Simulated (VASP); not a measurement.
# Mo3H (Fm-3m) in VASP: relaxation of cell and atoms with PBE

Aim: the relaxation of cell and atoms of Mo3H with PBE.

Program: VASP 6.6.1. These are calculated values, not measurements. Logs are shortened: lines on timing, memory, paths and dates and some standing lists are left out, and cuts for length are marked.

**1. The cell of the first run**

It takes space group Fm-3m (No. 225, cubic). The conventional cell has a = 6.297 Å, b = 6.297 Å, c = 6.297 Å, α = 90.00°, β = 90.00°, γ = 90.00°. Within 3.6 Å of H (site symmetry m-3m) lie 14 Mo at 2.73 to 3.15 Å. Within 3.6 Å of Mo (site symmetry -43m) lie 4 H at 2.73 Å and 10 Mo at 2.73 to 3.15 Å. Mo (site symmetry m-3m) has 8 Mo at 2.73 Å and 6 H at 3.15 Å within 3.6 Å.

The cell was generated, and may not be a known phase.

**2. Relaxation of cell and atoms, PBE**

INCAR reads:

```
ALGO = Normal ; EDIFF = 1E-6
EDIFFG = -0.08 ; ENCUT = 600
GGA = PE ; IBRION = 2
ISIF = 3 ; ISMEAR = 0
LASPH = True ; LCHARG = False
LREAL = False ; LWAVE = False
NELM = 60 ; NSW = 36
PREC = Accurate ; SIGMA = 0.2
```

KPOINTS reads:

```
k-points
0
Gamma
  5 5 5
```

POSCAR reads:

```
Mo3H
1.0
    0.0000000000      3.1484974100      3.1484974100
    3.1484974100      0.0000000000      3.1484974100
    3.1484974100      3.1484974100      0.0000000000
H Mo
1 3
Direct
    0.0000000000      0.0000000000      0.0000000000
    0.2500000000      0.2500000000      0.2500000000
    0.7500000000      0.7500000000      0.7500000000
    0.5000000000      0.5000000000      0.5000000000
```

Potentials or basis: VASP PAW PBE potentials, release 64 (H, Mo_sv).

Launch:

```bash
$ cat potpaw_PBE.64/H/POTCAR potpaw_PBE.64/Mo_sv/POTCAR > POTCAR
$ mpirun -np 1 vasp_std > vasp.out
```

OUTCAR:

```text
EDIFF = 1E-6
   EDIFFG = -0.08
   ENCUT = 600
   GGA = PE
   IBRION = 2
   ISIF = 3
   ISMEAR = 0
   LASPH = True
   LREAL = False
   NELM = 60
   NSW = 36
   PREC = Accurate

 ion  position               nearest neighbor table
   1  0.000  0.000  0.000-
   2  0.250  0.250  0.250-   4 2.73   4 2.73   4 2.73   4 2.73   3 3.15   3 3.15   3 3.15   3 3.15
                             3 3.15   3 3.15
   3  0.750  0.750  0.750-   4 2.73   4 2.73   4 2.73   4 2.73   2 3.15   2 3.15   2 3.15   2 3.15
                             2 3.15   2 3.15
   4  0.500  0.500  0.500-   2 2.73   2 2.73   2 2.73   3 2.73   3 2.73   3 2.73   3 2.73   2 2.73

  LATTYP: Found a face centered cubic cell.
 ALAT       =     6.2969948200

  Lattice vectors:

 A1 = (   0.0000000000,   3.1484974100,   3.1484974100)
 A2 = (   3.1484974100,   0.0000000000,   3.1484974100)
 A3 = (   3.1484974100,   3.1484974100,   0.0000000000)

Analysis of symmetry for initial positions (statically):
=====================================================================
 Subroutine PRICEL returns:
 Original cell was already a primitive cell.

 Routine SETGRP: Setting up the symmetry group for a
 face centered cubic supercell.

 Subroutine GETGRP returns: Found 48 space group operations
 (whereof 48 operations were pure point group operations)
 out of a pool of 48 trial point group operations.

The static configuration has the point symmetry O_h .

Analysis of symmetry for dynamics (positions and initial velocities):
=====================================================================
 Subroutine PRICEL returns:
 Original cell was already a primitive cell.

 Routine SETGRP: Setting up the symmetry group for a
 face centered cubic supercell.

 Subroutine GETGRP returns: Found 48 space group operations
 (whereof 48 operations were pure point group operations)
 out of a pool of 48 trial point group operations.

The dynamic configuration has the point symmetry O_h .

 Subroutine INISYM returns: Found 48 space group operations
 (whereof 48 operations are pure point group operations),
 and found     1 'primitive' translations

----------------------------------------------------------------------------------------

                                     Primitive cell

  volume of cell :      62.4223

  direct lattice vectors                    reciprocal lattice vectors
     0.000000000  3.148497410  3.148497410    -0.158805911  0.158805911  0.158805911
     3.148497410  0.000000000  3.148497410     0.158805911 -0.158805911  0.158805911
     3.148497410  3.148497410  0.000000000     0.158805911  0.158805911 -0.158805911

  length of vectors
     4.452647738  4.452647738  4.452647738     0.275059907  0.275059907  0.275059907

  position of ions in fractional coordinates (direct lattice)
     0.000000000  0.000000000  0.000000000
     0.250000000  0.250000000  0.250000000
     0.750000000  0.750000000  0.750000000
     0.500000000  0.500000000  0.500000000

  ion indices of the primitive-cell ions
   primitive index   ion index
                 1           1
                 2           2
                 3           3
                 4           4

----------------------------------------------------------------------------------------

 KPOINTS: k-points

Automatic generation of k-mesh.
 Grid dimensions read from file:
 generate k-points for:    5    5    5

 Generating k-lattice:

  Cartesian coordinates                     Fractional coordinates (reciprocal lattice)
    -0.031761182  0.031761182  0.031761182     0.200000000  0.000000000  0.000000000
     0.031761182 -0.031761182  0.031761182     0.000000000  0.200000000  0.000000000
     0.031761182  0.031761182 -0.031761182     0.000000000  0.000000000  0.200000000

  Length of vectors
     0.055011981  0.055011981  0.055011981

  Shift w.r.t. Gamma in fractional coordinates (k-lattice)
     0.000000000  0.000000000  0.000000000

 Subroutine IBZKPT returns following result:
 ===========================================

 Found     10 irreducible k-points:

 Following reciprocal coordinates:
            Coordinates               Weight
  0.000000  0.000000  0.000000      1.000000
  0.200000  0.000000  0.000000      8.000000
  0.400000  0.000000  0.000000      8.000000
  0.200000  0.200000  0.000000      6.000000
  0.400000  0.200000  0.000000     24.000000
 -0.400000  0.200000  0.000000     24.000000
 -0.200000  0.200000  0.000000     12.000000
  0.400000  0.400000  0.000000      6.000000
 -0.400000  0.400000  0.000000     12.000000
 -0.400000  0.400000  0.200000     24.000000
   k-points           NKPTS =     10   k-points in BZ     NKDIM =     10   number of bands    NBANDS=     25
   number of dos      NEDOS =    301   number of ions     NIONS =      4
   total plane-waves  NPLWV =  46656
   dimension x,y,z NGX =    36 NGY =   36 NGZ =   36
   dimension x,y,z NGXF=    72 NGYF=   72 NGZF=   72
   ions per type =               1   3
   NGX,Y,Z   is equivalent  to a cutoff of  13.44, 13.44, 13.44 a.u.
   NGXF,Y,Z  is equivalent  to a cutoff of  26.88, 26.88, 26.88 a.u.
 SYSTEM =  unknown system
   PREC   = accura    normal or accurate (medium, high low for compatibility)
   ISTART =      0    job   : 0-new  1-cont  2-samecut
   ICHARG =      2    charge: 1-file 2-atom 10-const
   ISPIN  =      1    spin polarized calculation?
   LNONCOLLINEAR =      F non collinear calculations
   LSORBIT =      F    spin-orbit coupling
   LASPH  =      T    aspherical Exc in radial PAW
   ENCUT  =  600.0 eV  44.10 Ry    6.64 a.u.   8.89  8.89  8.89*2*pi/ulx,y,z
   NELM   =     60;   NELMIN=  2; NELMDL= -5     # of ELM steps
   EDIFF  = 0.1E-05   stopping-criterion for ELM
   LREAL  =      F    real-space projection
   EDIFFG = -.8E-01   stopping-criterion for IOM
   NSW    =     36    number of steps for IOM
   IBRION =      2    ionic relax: 0-MD 1-quasi-New 2-CG
   NFREE  =      1    steps in history (QN), initial steepest desc. (CG)
   ISIF   =      3    stress and relaxation
   ISYM   =      2    0-nonsym 1-usesym 2-fastsym
   POTIM  = 0.5000    time-step for ionic-motion
   TEBEG  =    0.0;   TEEND  =   0.0 temperature during run
   PSTRESS=    0.0 pullay stress
   NELECT =      43.0000    total number of electrons
   NUPDOWN=      -1.0000    fix difference up-down
   EMIN   =  10.00;   EMAX   =-10.00  energy-range for DOS
   EFERMI =   0.00;   METHOD = LEGACY
   ISMEAR =     0;   SIGMA  =   0.20  broadening in eV -4-tet -1-fermi 0-gaus
   EFERMI_NEDOS =   21; number of points for ismear=-14 and -15
   IALGO  =     38    algorithm
   IMIX   =      4    mixing-type and parameters
     AMIX     =   0.40;   BMIX     =  1.00
     AMIX_MAG =   1.60;   BMIX_MAG =  1.00
  volume/ion in A,a.u.               =      15.61       105.31
  Fermi-wavevector in a.u.,A,eV,Ry     =   1.445831  2.732225 28.442004  2.090428
  Thomas-Fermi vector in A             =   2.563969
   LORBIT       =      0    0 simple, 1 ext, 2 COOP (PROOUT), +10 PAW based schemes
   GGA     = PE    functional components
   LHFCALC =     F    Hartree Fock is set to
   AEXX    =    0.0000 exact exchange contribution
   IVDW    =     0    specifies the selected vdW correction
   LEPSILON=     F    determine dielectric tensor
   LRPA    =     F    only Hartree local field effects (RPA)
 conjugate gradient relaxation of ions
 non-spin polarized calculation
 Gauss-broadening in eV      SIGMA  =   0.20
  energy-cutoff  :      600.00
  volume of cell :       62.42
 maximum number of plane-waves:      2097
   NGX = 17   NGY = 17   NGZ = 17

--------------------------------------- Ionic step        1  -------------------------------------------

 number of electron      43.0000002 magnetization

 Free energy of the ion-electron system (eV)
  ---------------------------------------------------
  ext. energy  EPLUGINS =         0.00000000
  ---------------------------------------------------
  free energy    TOTEN  =       -32.25328095 eV

  energy without entropy =      -32.14993275  energy(sigma->0) =      -32.20160685

 E-fermi :   8.6842     XC(G=0): -11.9284

 val. band max:        8.6278769885   @ k =  -0.4000   0.4000   0.2000
 cond. band min:       8.7004265307   @ k =  -0.4000   0.4000   0.0000
 fundamental gap:      0.0725495422
 Fermi energy:         8.6841999135

 k-point     1 :       0.0000    0.0000    0.0000
  band No.  band energies     occupation
      1     -52.2707      2.00000
      2     -52.1421      2.00000
      3     -51.8402      2.00000
      4     -26.4292      2.00000
      5     -26.4292      2.00000
      6     -26.4292      2.00000
[... 17 lines left out ...]
     24      10.9253      0.00000
     25      10.9253      0.00000
[... 310 lines left out ...]
 POSITION                                       TOTAL-FORCE (eV/Angst)
 -----------------------------------------------------------------------------------
      2.89144      2.89144      0.00000         0.000000      0.000000      0.000000
      1.44572      1.44572      1.44572        -0.000000     -0.000000     -0.000000
      4.33717      4.33717      4.33717         0.000000      0.000000      0.000000
      2.89144      2.89144      2.89144         0.000000      0.000000      0.000000
 -----------------------------------------------------------------------------------
    total drift:                                0.000000      0.000000      0.000000

  FREE ENERGIE OF THE ION-ELECTRON SYSTEM (eV)
  ---------------------------------------------------
  free  energy   TOTEN  =       -31.8663566498 eV

  energy  without entropy=      -31.7509801672  energy(sigma->0) =      -31.80866841

--------------------------------------- Ionic step        3  -------------------------------------------

 number of electron      43.0000004 magnetization

 Free energy of the ion-electron system (eV)
  ---------------------------------------------------
  ext. energy  EPLUGINS =         0.00000000
  ---------------------------------------------------
  free energy    TOTEN  =       -32.64318793 eV

  energy without entropy =      -32.52765810  energy(sigma->0) =      -32.58542302

 E-fermi :  10.1076     XC(G=0): -12.4849

 val. band max:       10.0910247541   @ k =  -0.4000   0.4000   0.2000
 cond. band min:      10.1661941668   @ k =  -0.4000   0.4000   0.0000
 fundamental gap:      0.0751694127
 Fermi energy:        10.1076299723

 k-point     1 :       0.0000    0.0000    0.0000
  band No.  band energies     occupation
      1     -50.8212      2.00000
      2     -50.5957      2.00000
      3     -50.2514      2.00000
      4     -25.0527      2.00000
      5     -25.0527      2.00000
      6     -25.0527      2.00000
[... 17 lines left out ...]
     24      12.6862      0.00000
     25      12.6862      0.00000
[... 272 lines left out ...]
 POSITION                                       TOTAL-FORCE (eV/Angst)
 -----------------------------------------------------------------------------------
      0.00000      0.00000      0.00000        -0.000000     -0.000000     -0.000000
      1.51912      1.51912      1.51912         0.000000      0.000000     -0.000000
      4.55735      4.55735      4.55735        -0.000000     -0.000000      0.000000
      3.03824      3.03824      3.03824        -0.000000     -0.000000     -0.000000
 -----------------------------------------------------------------------------------
    total drift:                                0.000000      0.000000      0.000000

  FREE ENERGIE OF THE ION-ELECTRON SYSTEM (eV)
  ---------------------------------------------------
  free  energy   TOTEN  =       -32.6431879260 eV

  energy  without entropy=      -32.5276581041  energy(sigma->0) =      -32.58542302

 reached required accuracy - stopping structural energy minimisation
```

It took 30 s on 1 thread of Intel Xeon 6975P-C (Granite Rapids), shared host; peak memory 0.21 GiB.

Results:

```yaml
Free_energy: -32.6432 eV
Relaxed_volume: 14.02 Å³/atom
Relaxed_cell: a = 4.297 Å, b = 4.297 Å, c = 4.297 Å, α = 60.00°, β = 60.00°, γ = 60.00°
Space_group_after_relaxing_to_0.1_Å: Fm-3m (No. 225)
Energy_gained_by_relaxing: 97.5 meV/atom
Ionic_steps: 3
Pressure_after_relaxing: -0.8 GPa
Band_gap_on_the_k_mesh: zero (an odd number of electrons rules out a gap without spin polarisation)
```

Step by step:
| step | energy change (eV) | largest force (eV/Å) | pressure (GPa) | volume (Å³) |
| --- | --- | --- | --- | --- |
| 1 | 0.0000 | 0.0000 | -17.37 | 62.42 |
| 2 | 0.3869 | 0.0000 | 37.16 | 48.35 |
| 3 | -0.3899 | 0.0000 | -0.77 | 56.09 |

Final structure:
```
H Mo
1.0
     0.00000    3.03824    3.03824
     3.03824    0.00000    3.03824
     3.03824    3.03824    0.00000
H Mo
1 3
Direct
  0.00000 0.00000 0.00000
  0.25000 0.25000 0.25000
  0.75000 0.75000 0.75000
  0.50000 0.50000 0.50000
```

Levels at points of the mesh, in eV from the Fermi level:
```csv
k point,band 19,band 20,band 21,band 22,band 23,band 24
"(0.00, 0.00, 0.00)",-1.63,-1.63,-1.63,1.29,2.58,2.58
```

The gap in the log of VASP goes by the Fermi energy; the results here count the filled bands.